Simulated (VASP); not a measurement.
Input of a VASP 6.6.1 run:

File INCAR:

```
SYSTEM = Ga6SbAs5
PREC = Accurate ; ENCUT = 400
EDIFF = 1E-6 ; ISMEAR = -1
SIGMA = 0.05 ; LREAL = .False.
LASPH = .True. ; NELM = 120
ALGO = Normal ; ISIF = 2
LWAVE = .False. ; LCHARG = .True.
GGA = PS ; LELF = .True.
LVHAR = .True. ; NBANDS = 66
GGA_COMPAT = .False.
```

Contents of KPOINTS:

```
regular mesh
0
Gamma
  6 6 1
  0 0 0
```

File POSCAR:

```
Ga6SbAs5
1.0
    2.8300000000      2.8300000000      0.0000000000
   -2.8300000000      2.8300000000      0.0000000000
    0.0000000000      0.0000000000     17.3767190000
Ga As Sb
6 5 1
Direct
    0.0000000000      0.0000000000      0.0000000000
    0.0000000000      0.0000000000      0.3257230000
    0.0000000000      0.0000000000      0.6514460000
    0.5000000000      0.5000000000      0.1628620000
    0.5000000000      0.5000000000      0.4885850000
    0.5000000000      0.5000000000      0.8143080000
    0.5000000000      0.0000000000      0.0814310000
    0.5000000000      0.0000000000      0.4071540000
    0.5000000000      0.0000000000      0.7328770000
    0.0000000000      0.5000000000      0.2442920000
    0.0000000000      0.5000000000      0.5700160000
    0.0000000000      0.5000000000      0.9071540000
```

Potentials or basis: VASP PAW PBE potentials, release 64 (Ga_d, As, Sb).

Run with:

```console
$ cat potpaw_PBE.64/Ga_d/POTCAR potpaw_PBE.64/As/POTCAR potpaw_PBE.64/Sb/POTCAR > POTCAR
$ mpirun -np 1 vasp_std > vasp.out
```

Task: Estimate the band gap on the k mesh.

Result: 0.21 eV.

Task: What does it give for the pressure?

Result: 1.1 GPa.

Forces on the atoms (eV/Å):
```
Ga   0.000  0.000  0.118
Ga   0.000  0.000  0.004
Ga   0.000  0.000 -0.016
Ga   0.000  0.000  0.016
Ga   0.000  0.000 -0.004
Ga   0.000  0.000 -0.118
As   0.000  0.000 -0.016
As   0.000  0.000  0.000
As   0.000  0.000  0.016
As   0.000  0.000 -0.005
As   0.000  0.000  0.005
Sb   0.000  0.000  0.000
```

Caveat: semilocal functionals underestimate gaps, and a narrow one can read as zero; the PAW data sets were made with another functional, which shifts forces and pressure a little; spin-orbit coupling is left out, which moves the levels of the heavy elements.

Run time: the PBEsol single point behind this (12 atoms in its input) took 3.2 min (wall time) on one MPI rank of Intel Xeon 8481C. The host was shared with other jobs, which can slow a run.
